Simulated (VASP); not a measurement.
Set up this calculation in VASP 6.6.1, as the native input.

```yaml
Task: single point
Functional: PBE
Potentials_or_basis: VASP PAW PBE potentials, release 64 (Ta_pv, N)
Cutoff: 520 eV
k_mesh: 3 × 3 × 1
Occupations: gaussian, width 0.05 eV
Spin: no spin polarisation
Dipole_correction: no
Further_INCAR_settings: LREAL = Auto; ALGO = Normal; EDIFF = 1e-07; NBANDS = 276
```

The structure of Ta2N lies in POSCAR:

```
Ta2N
1.0
    9.3385850000      0.0000000000      0.0000000000
   -4.6692920000      8.0874510000      0.0000000000
    0.0000000000      0.0000000000      9.7396820000
Ta N
36 18
Direct
    0.2222220000      0.1111110000      0.3726440000
    0.2222220000      0.1111110000      0.8726440000
    0.2222220000      0.4444440000      0.3726440000
    0.2222220000      0.4444440000      0.8726440000
    0.2222220000      0.7777780000      0.3726440000
    0.2222220000      0.7777780000      0.8726440000
    0.5555560000      0.1111110000      0.3726440000
    0.5555560000      0.1111110000      0.8726440000
    0.5555560000      0.4444440000      0.3726440000
    0.5555560000      0.4444440000      0.8726440000
    0.5555560000      0.7777780000      0.3726440000
    0.5555560000      0.7777780000      0.8726440000
    0.8888890000      0.1111110000      0.3726440000
    0.8888890000      0.1111110000      0.8726440000
    0.8888890000      0.4444440000      0.3726440000
    0.8888890000      0.4444440000      0.8726440000
    0.8888890000      0.7777780000      0.3726440000
    0.8888890000      0.7777780000      0.8726440000
    0.1111110000      0.2222220000      0.1273560000
    0.1111110000      0.2222220000      0.6273560000
    0.1111110000      0.5555560000      0.1273560000
    0.1111110000      0.5555560000      0.6273560000
    0.1111110000      0.8888890000      0.1273560000
    0.1111110000      0.8888890000      0.6273560000
    0.4444440000      0.2222220000      0.1273560000
    0.4444440000      0.2222220000      0.6273560000
    0.4444440000      0.5555560000      0.1273560000
    0.4444440000      0.5555560000      0.6273560000
    0.4444440000      0.8888890000      0.1273560000
    0.4444440000      0.8888890000      0.6273560000
    0.7777780000      0.2222220000      0.1273560000
    0.7777780000      0.2222220000      0.6273560000
    0.7777780000      0.5555560000      0.1273560000
    0.7777780000      0.5555560000      0.6273560000
    0.7777780000      0.8888890000      0.1273560000
    0.7777780000      0.8888890000      0.6273560000
    0.0000000000      0.0000000000      0.0000000000
    0.0000000000      0.0000000000      0.5000000000
    0.0000000000      0.3333330000      0.0000000000
    0.0000000000      0.3333330000      0.5000000000
    0.0000000000      0.6666670000      0.0000000000
    0.0000000000      0.6666670000      0.5000000000
    0.3333330000      0.0000000000      0.0000000000
    0.3333330000      0.0000000000      0.5000000000
    0.3333330000      0.3333330000      0.0000000000
    0.3333330000      0.3333330000      0.5000000000
    0.3333330000      0.6666670000      0.0000000000
    0.3333330000      0.6666670000      0.5000000000
    0.6666670000      0.0000000000      0.0000000000
    0.6666670000      0.0000000000      0.5000000000
    0.6666670000      0.3333330000      0.0000000000
    0.6666670000      0.3333330000      0.5000000000
    0.6666670000      0.6666670000      0.0000000000
    0.6666670000      0.6666670000      0.5000000000
```

These files were run (other wordings do the same):

INCAR

```
SYSTEM = Ta2N
PREC = Accurate ; ENCUT = 520
EDIFF = 1E-7 ; ISMEAR = 0
SIGMA = 0.05 ; LREAL = Auto
LASPH = .True. ; NELM = 100
ALGO = Normal ; ISIF = 2
LWAVE = .False. ; LCHARG = .False.
GGA = PE ; NBANDS = 276
```

KPOINTS

```
regular mesh
0
Gamma
  3 3 1
  0 0 0
```

Potentials or basis: VASP PAW PBE potentials, release 64 (Ta_pv, N).

Launch:

```console
$ cat potpaw_PBE.64/Ta_pv/POTCAR potpaw_PBE.64/N/POTCAR > POTCAR
$ mpirun -np 1 vasp_std > vasp.out
```

It gave:

```
Pressure               : -1.0 GPa
Largest force          : 0.151 eV/Å
Band gap on the k mesh : zero (bands 243 and 244 overlap by 0.51 eV)
```

Caveat: the k points lie up to 0.65 Å⁻¹ apart, too coarse for converged energies and pressures of a metal; spin-orbit coupling is left out, which moves the levels of the heavy elements.

Wall time 36 min on 1 thread of Intel(R) Xeon(R) Platinum 8259CL CPU @ 2.50GHz (Skylake/Cascade Lake), on a shared host, peak memory 0.95 GiB.
